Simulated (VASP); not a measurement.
# Al2Cl (Fm-3m) in VASP: further runs

The runs below take Al2Cl through single point, relaxation of cell and atoms, with PBE.

All numbers are computed with VASP 6.6.1; they aren't measurements. Logs are shortened: lines on timing, memory, paths and dates and some standing lists are left out, and cuts for length are marked.

## 1. The cell of the first run

The structure is cubic, space group Fm-3m (No. 225). Conventional cell: a = 6.928 Å, b = 6.928 Å, c = 6.928 Å, α = 90.00°, β = 90.00°, γ = 90.00°. Al (site symmetry -43m) has 4 Cl at 3.00 Å and 6 Al at 3.46 Å within 4.0 Å. Cl (site symmetry m-3m) has 8 Al at 3.00 Å within 4.0 Å.

The cell was generated, and may not be a known phase.

## 2. Single point, PBE

INCAR reads:

```
  PREC = Accurate
  ENCUT = 500
  EDIFF = 1E-6
  ISMEAR = 0
  SIGMA = 0.1
  LREAL = False
  LASPH = True
  NELM = 120
  ALGO = Normal
  ISIF = 2
  LWAVE = False
  LCHARG = False
  GGA = PE
  NBANDS = 14
  GGA_COMPAT = False
```

KPOINTS reads:

```
Automatic mesh
0
Gamma
  6 6 6
```

POSCAR reads:

```
Al2Cl
1.0
    0.0000000000      3.4641739777      3.4641739777
    3.4641739777      0.0000000000      3.4641739777
    3.4641739777      3.4641739777      0.0000000000
Al Cl
2 1
Direct
    0.2500000000      0.2500000000      0.2500000000
    0.7500000000      0.7500000000      0.7500000000
    0.0000000000      0.0000000000      0.0000000000
```

Potentials or basis: VASP PAW PBE potentials, release 64 (Al, Cl).

Launch:

```console
cat potpaw_PBE.64/Al/POTCAR potpaw_PBE.64/Cl/POTCAR > POTCAR
mpirun -np 1 vasp_std > vasp.out
```

OUTCAR:

```text
PREC = Accurate
   ENCUT = 500
   EDIFF = 1E-6
   ISMEAR = 0
   LREAL = False
   LASPH = True
   NELM = 120
   ISIF = 2
   GGA = PE

 ion  position               nearest neighbor table
   1  0.250  0.250  0.250-   3 3.00   3 3.00   3 3.00   3 3.00
   2  0.750  0.750  0.750-   3 3.00   3 3.00   3 3.00   3 3.00
   3  0.000  0.000  0.000-   2 3.00   2 3.00   2 3.00   1 3.00   2 3.00   1 3.00   1 3.00   1 3.00

  LATTYP: Found a face centered cubic cell.
 ALAT       =     6.9283479554

  Lattice vectors:

 A1 = (   0.0000000000,   3.4641739777,   3.4641739777)
 A2 = (   3.4641739777,   0.0000000000,   3.4641739777)
 A3 = (   3.4641739777,   3.4641739777,   0.0000000000)

Analysis of symmetry for initial positions (statically):
=====================================================================
 Subroutine PRICEL returns:
 Original cell was already a primitive cell.

 Routine SETGRP: Setting up the symmetry group for a
 face centered cubic supercell.

 Subroutine GETGRP returns: Found 48 space group operations
 (whereof 48 operations were pure point group operations)
 out of a pool of 48 trial point group operations.

The static configuration has the point symmetry O_h .

Analysis of symmetry for dynamics (positions and initial velocities):
=====================================================================
 Subroutine PRICEL returns:
 Original cell was already a primitive cell.

 Routine SETGRP: Setting up the symmetry group for a
 face centered cubic supercell.

 Subroutine GETGRP returns: Found 48 space group operations
 (whereof 48 operations were pure point group operations)
 out of a pool of 48 trial point group operations.

The dynamic configuration has the point symmetry O_h .

 Subroutine INISYM returns: Found 48 space group operations
 (whereof 48 operations are pure point group operations),
 and found     1 'primitive' translations

----------------------------------------------------------------------------------------

                                     Primitive cell

  volume of cell :      83.1436

  direct lattice vectors                    reciprocal lattice vectors
     0.000000000  3.464173978  3.464173978    -0.144334552  0.144334552  0.144334552
     3.464173978  0.000000000  3.464173978     0.144334552 -0.144334552  0.144334552
     3.464173978  3.464173978  0.000000000     0.144334552  0.144334552 -0.144334552

  length of vectors
     4.899081822  4.899081822  4.899081822     0.249994778  0.249994778  0.249994778

  position of ions in fractional coordinates (direct lattice)
     0.250000000  0.250000000  0.250000000
     0.750000000  0.750000000  0.750000000
     0.000000000  0.000000000  0.000000000

  ion indices of the primitive-cell ions
   primitive index   ion index
                 1           1
                 2           2
                 3           3

----------------------------------------------------------------------------------------

 KPOINTS: Automatic mesh

Automatic generation of k-mesh.
 Grid dimensions read from file:
 generate k-points for:    6    6    6

 Generating k-lattice:

  Cartesian coordinates                     Fractional coordinates (reciprocal lattice)
    -0.024055759  0.024055759  0.024055759     0.166666667  0.000000000  0.000000000
     0.024055759 -0.024055759  0.024055759     0.000000000  0.166666667  0.000000000
     0.024055759  0.024055759 -0.024055759     0.000000000  0.000000000  0.166666667

  Length of vectors
     0.041665796  0.041665796  0.041665796

  Shift w.r.t. Gamma in fractional coordinates (k-lattice)
     0.000000000  0.000000000  0.000000000

 Subroutine IBZKPT returns following result:
 ===========================================

 Found     16 irreducible k-points:

 Following reciprocal coordinates:
            Coordinates               Weight
  0.000000  0.000000  0.000000      1.000000
  0.166667  0.000000  0.000000      8.000000
  0.333333  0.000000  0.000000      8.000000
  0.500000  0.000000  0.000000      4.000000
  0.166667  0.166667  0.000000      6.000000
  0.333333  0.166667  0.000000     24.000000
[... 8 lines left out ...]
 -0.333333  0.333333  0.166667     24.000000
 -0.333333  0.500000  0.166667     12.000000
   k-points           NKPTS =     16   k-points in BZ     NKDIM =     16   number of bands    NBANDS=     14
   number of dos      NEDOS =    301   number of ions     NIONS =      3
   total plane-waves  NPLWV =  46656
   dimension x,y,z NGX =    36 NGY =   36 NGZ =   36
   dimension x,y,z NGXF=    72 NGYF=   72 NGZF=   72
   ions per type =               2   1
   NGX,Y,Z   is equivalent  to a cutoff of  12.22, 12.22, 12.22 a.u.
   NGXF,Y,Z  is equivalent  to a cutoff of  24.43, 24.43, 24.43 a.u.
 SYSTEM =  unknown system
   PREC   = accura    normal or accurate (medium, high low for compatibility)
   ISTART =      0    job   : 0-new  1-cont  2-samecut
   ICHARG =      2    charge: 1-file 2-atom 10-const
   ISPIN  =      1    spin polarized calculation?
   LNONCOLLINEAR =      F non collinear calculations
   LSORBIT =      F    spin-orbit coupling
   LASPH  =      T    aspherical Exc in radial PAW
   ENCUT  =  500.0 eV  36.75 Ry    6.06 a.u.   8.93  8.93  8.93*2*pi/ulx,y,z
   NELM   =    120;   NELMIN=  2; NELMDL= -5     # of ELM steps
   EDIFF  = 0.1E-05   stopping-criterion for ELM
   LREAL  =      F    real-space projection
   EDIFFG = 0.1E-04   stopping-criterion for IOM
   NSW    =      0    number of steps for IOM
   IBRION =     -1    ionic relax: 0-MD 1-quasi-New 2-CG
   NFREE  =      0    steps in history (QN), initial steepest desc. (CG)
   ISIF   =      2    stress and relaxation
   ISYM   =      2    0-nonsym 1-usesym 2-fastsym
   POTIM  = 0.5000    time-step for ionic-motion
   TEBEG  =    0.0;   TEEND  =   0.0 temperature during run
   PSTRESS=    0.0 pullay stress
   NELECT =      13.0000    total number of electrons
   NUPDOWN=      -1.0000    fix difference up-down
   EMIN   =  10.00;   EMAX   =-10.00  energy-range for DOS
   EFERMI =   0.00;   METHOD = LEGACY
   ISMEAR =     0;   SIGMA  =   0.10  broadening in eV -4-tet -1-fermi 0-gaus
   EFERMI_NEDOS =   21; number of points for ismear=-14 and -15
   IALGO  =     38    algorithm
   IMIX   =      4    mixing-type and parameters
     AMIX     =   0.40;   BMIX     =  1.00
     AMIX_MAG =   1.60;   BMIX_MAG =  1.00
  volume/ion in A,a.u.               =      27.71       187.03
  Fermi-wavevector in a.u.,A,eV,Ry     =   0.881955  1.666653 10.583210  0.777844
  Thomas-Fermi vector in A             =   2.002521
   LORBIT       =      0    0 simple, 1 ext, 2 COOP (PROOUT), +10 PAW based schemes
   GGA     = PE    functional components
   LHFCALC =     F    Hartree Fock is set to
   AEXX    =    0.0000 exact exchange contribution
   IVDW    =     0    specifies the selected vdW correction
   LEPSILON=     F    determine dielectric tensor
   LRPA    =     F    only Hartree local field effects (RPA)
 non-spin polarized calculation
 Gauss-broadening in eV      SIGMA  =   0.10
  energy-cutoff  :      500.00
  volume of cell :       83.14
 maximum number of plane-waves:      2126
   NGX = 17   NGY = 17   NGZ = 17

 number of electron      13.0000002 magnetization

 Free energy of the ion-electron system (eV)
  ---------------------------------------------------
  ext. energy  EPLUGINS =         0.00000000
  ---------------------------------------------------
  free energy    TOTEN  =        -7.84181332 eV

  energy without entropy =       -7.83565341  energy(sigma->0) =       -7.83873336

 E-fermi :   3.6975     XC(G=0):  -8.2794

 val. band max:        3.5703295382   @ k =   0.5000   0.3333   0.1667
 cond. band min:       3.7747839192   @ k =   0.5000   0.1667   0.0000
 fundamental gap:      0.2044543810
 Fermi energy:         3.6975083426

 k-point     1 :       0.0000    0.0000    0.0000
  band No.  band energies     occupation
      1     -12.8495      2.00000
      2      -2.1164      2.00000
      3      -1.2020      2.00000
      4      -1.2020      2.00000
      5      -1.2020      2.00000
      6       2.9143      2.00000
      7       3.9051      0.00333
      8       3.9051      0.00333
      9       3.9051      0.00333
     10       7.9347      0.00000
     11       7.9347      0.00000
     12       7.9347      0.00000
     13       8.4290      0.00000
     14       8.4290      0.00000

 k-point     2 :       0.1667    0.0000    0.0000
  band No.  band energies     occupation
      1     -12.8256      2.00000
      2      -2.6055      2.00000
      3      -1.2582      2.00000
      4      -1.2582      2.00000
      5      -0.6586      2.00000
      6       2.0194      2.00000
      7       4.1061      0.00000
      8       4.1061      0.00000
      9       5.1875      0.00000
     10       6.9073      0.00000
     11       6.9073      0.00000
     12       7.6016      0.00000
     13      10.1073      0.00000
     14      10.1073      0.00000

 k-point     3 :       0.3333    0.0000    0.0000
  band No.  band energies     occupation
      1     -12.7768      2.00000
      2      -3.1062      2.00000
      3      -1.3616      2.00000
      4      -1.3616      2.00000
      5      -0.4572      2.00000
      6       2.0321      2.00000
      7       4.3824      0.00000
      8       4.3824      0.00000
      9       5.7784      0.00000
     10       6.5625      0.00000
     11       6.5625      0.00000
     12       7.5368      0.00000
     13      10.2697      0.00000
     14      10.9880      0.00000
[... 188 lines left out ...]
 k-point    15 :      -0.3333    0.3333    0.1667
  band No.  band energies     occupation
      1     -12.7283      2.00000
      2      -2.9356      2.00000
      3      -2.5486      2.00000
      4      -1.6829      2.00000
      5       1.1326      2.00000
      6       1.9045      2.00000
      7       3.4509      1.99951
      8       4.0218      0.00000
      9       5.7044      0.00000
     10       6.3401      0.00000
     11       8.6506      0.00000
     12       8.7322      0.00000
     13      10.1660      0.00000
     14      10.8547      0.00000

 k-point    16 :      -0.3333    0.5000    0.1667
  band No.  band energies     occupation
      1     -12.7204      2.00000
      2      -3.0656      2.00000
      3      -2.3567      2.00000
      4      -1.8303      2.00000
      5       1.1896      2.00000
      6       2.1710      2.00000
      7       2.6525      2.00000
      8       4.1510      0.00000
      9       5.6971      0.00000
     10       7.0353      0.00000
     11       8.7321      0.00000
     12       9.4121      0.00000
     13       9.9157      0.00000
     14      11.2544      0.00000

------------------------ aborting loop because EDIFF is reached ----------------------------------------

  FORCE on cell =-STRESS in cart. coord.  units (eV):
  Direction    XX          YY          ZZ          XY          YZ          ZX
  --------------------------------------------------------------------------------------
  -------------------------------------------------------------------------------------
  Total        0.0719804      0.0719804      0.0719804      0.0000000      0.0000000      0.0000000
  in kB        1.3870621      1.3870621      1.3870621      0.0000000      0.0000000      0.0000000
  external PRESSURE =       1.3870621 kB  Pullay stress =       0.0000000 kB

 VOLUME and BASIS-vectors are now :
 -----------------------------------------------------------------------------
  energy-cutoff  :      500.00
  volume of cell :       83.14
      direct lattice vectors                 reciprocal lattice vectors
     0.000000000  3.464173978  3.464173978    -0.144334552  0.144334552  0.144334552
     3.464173978  0.000000000  3.464173978     0.144334552 -0.144334552  0.144334552
     3.464173978  3.464173978  0.000000000     0.144334552  0.144334552 -0.144334552

 POSITION                                       TOTAL-FORCE (eV/Angst)
 -----------------------------------------------------------------------------------
      1.73209      1.73209      1.73209         0.000000     -0.000000     -0.000000
      5.19626      5.19626      5.19626        -0.000000      0.000000      0.000000
      0.00000      0.00000      0.00000         0.000000      0.000000      0.000000
 -----------------------------------------------------------------------------------
    total drift:                               -0.000000      0.000000      0.000000

  FREE ENERGIE OF THE ION-ELECTRON SYSTEM (eV)
  ---------------------------------------------------
  free  energy   TOTEN  =        -7.8418133209 eV

  energy  without entropy=       -7.8356534073  energy(sigma->0) =       -7.83873336
```

Wall time 14 s (1 thread of Intel Xeon 8481C, shared host); peak memory 0.2 GiB.

What came out:

- Free energy: -7.8418 eV
- Pressure: 0.1 GPa
- Band gap on the k mesh: zero (an odd number of electrons rules out a gap without spin polarisation)

## 3. Relaxation of cell and atoms, PBE

INCAR reads:

```
PREC     = Accurate       # precision mode
ENCUT    = 500            # plane-wave cutoff, eV
EDIFF    = 1E-7           # SCF threshold, eV
ISMEAR   = 0              # smearing method
SIGMA    = 0.1            # smearing width, eV
LREAL    = False          # projectors in reciprocal space
LASPH    = True           # aspherical terms in the spheres
NELM     = 120            # most SCF steps
ALGO     = Normal         # electronic algorithm
ISIF     = 3              # what is computed and relaxed
LWAVE    = False          # write WAVECAR
LCHARG   = False          # write CHGCAR
GGA      = PE             # functional
IBRION   = 2              # ionic algorithm
NSW      = 100            # ionic steps
EDIFFG   = -0.01          # ionic threshold
GGA_COMPAT= False        
NELMIN   = 4
```

KPOINTS reads:

```
regular mesh
0
Gamma
  12 12 12
```

POSCAR is that of step 2.

Potentials or basis: VASP PAW PBE potentials, release 64 (Al, Cl).

Launch:

```console
cat potpaw_PBE.64/Al/POTCAR potpaw_PBE.64/Cl/POTCAR > POTCAR
mpirun -np 1 vasp_std > vasp.out
```

It took 71 s on 1 thread of Intel Xeon (Emerald Rapids), shared host; peak memory 0.23 GiB.

The run converged. Its results:

- Free energy: -7.8524 eV
- Relaxed volume: 27.99 Å³/atom
- Relaxed cell: a = 4.915 Å, b = 4.915 Å, c = 4.915 Å, α = 60.00°, β = 60.00°, γ = 60.00°
- Space group after relaxing (to 0.1 Å): Fm-3m (No. 225)
- Energy gained by relaxing: 0.1 meV/atom
- Ionic steps: 3
- Pressure after relaxing: 0.0 GPa
- Band gap on the k mesh: zero (an odd number of electrons rules out a gap without spin polarisation)

Step by step:
| step | energy change (eV) | largest force (eV/Å) | pressure (GPa) | volume (Å³) |
| --- | --- | --- | --- | --- |
| 1 | 0.0000 | 0.0000 | 0.19 | 83.14 |
| 2 | -0.0003 | 0.0000 | 0.09 | 83.54 |
| 3 | -0.0004 | 0.0000 | -0.02 | 83.98 |

Final structure:
```
Al Cl
1.0
     0.00000    3.47578    3.47578
     3.47578    0.00000    3.47578
     3.47578    3.47578    0.00000
Al Cl
2 1
Direct
  0.25000 0.25000 0.25000
  0.75000 0.75000 0.75000
  0.00000 0.00000 0.00000
```

Levels at points of the mesh, in eV from the Fermi level:
| k point | band 2 | band 3 | band 4 | band 5 | band 6 | band 7 | band 8 | band 9 | band 10 |
| --- | --- | --- | --- | --- | --- | --- | --- | --- | --- |
| (0.00, 0.00, 0.00) | -5.78 | -4.84 | -4.84 | -4.84 | -0.81 | 0.24 | 0.24 | 0.24 | 4.24 |
| (0.50, 0.00, 0.00) | -6.91 | -5.04 | -5.04 | -4.26 | -1.20 | 0.75 | 0.75 | 2.01 | 3.06 |
| (0.50, 0.50, 0.00) | -6.95 | -5.39 | -5.39 | -3.26 | -1.63 | -1.18 | 1.60 | 1.60 | 4.52 |

The gap in the log of VASP goes by the Fermi energy; the results here count the filled bands.